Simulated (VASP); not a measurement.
Set up this calculation in VASP 6.6.1, as the native input.

```yaml
Task: relaxation of cell and atoms
Functional: PBEsol
Potentials_or_basis: VASP PAW PBE potentials, release 64 (V_sv)
Cutoff: 500 eV
k_mesh: 20 × 20 × 20
Occupations: gaussian, width 0.1 eV
Spin: no spin polarisation
Dipole_correction: no
Further_INCAR_settings: ALGO = Normal; EDIFF = 1e-07; IBRION = 2; EDIFFG = -0.002; NSW = 100; ISIF = 3
```

The structure of V lies in POSCAR:

```
V
1.0
   -1.4750000000      1.4750000000      1.4750000000
    1.4750000000     -1.4750000000      1.4750000000
    1.4750000000      1.4750000000     -1.4750000000
V
1
Direct
    0.0000000000      0.0000000000      0.0000000000
```

One way to write it, as run:

INCAR

```
PREC = Accurate ; ENCUT = 500
EDIFF = 1E-7 ; ISMEAR = 0
SIGMA = 0.1 ; LREAL = False
LASPH = True ; NELM = 120
ALGO = Normal ; ISIF = 3
LWAVE = False ; LCHARG = False
GGA = PS ; IBRION = 2
NSW = 100 ; EDIFFG = -0.002
GGA_COMPAT = False ; NELMIN = 4
```

KPOINTS

```
Automatic mesh
0
Gamma
  20 20 20
```

Potentials or basis: VASP PAW PBE potentials, release 64 (V_sv).

Launch:

```console
$ cat potpaw_PBE.64/V_sv/POTCAR > POTCAR
$ mpirun -np 1 vasp_std > vasp.out
```

It gave:

```json
{
 "Relaxed volume": "12.96 Å³/atom",
 "Relaxed cell": "a = 2.563 Å, b = 2.563 Å, c = 2.563 Å, α = 109.47°, β = 109.47°, γ = 109.47°",
 "Space group after relaxing (to 0.1 Å)": "Im-3m (No. 229)",
 "Energy gained by relaxing": "0.7 meV/atom",
 "Ionic steps": "3",
 "Pressure after relaxing": "0.0 GPa",
 "Band gap on the k mesh": "zero (an odd number of electrons rules out a gap without spin polarisation)"
}
```

Caveat: the PAW data sets were made with another functional, which shifts forces and pressure a little.

It took 58 s on 1 thread of AMD EPYC 7R43 64-Core Processor (Zen 3) (shared host), peak memory 0.12 GiB.
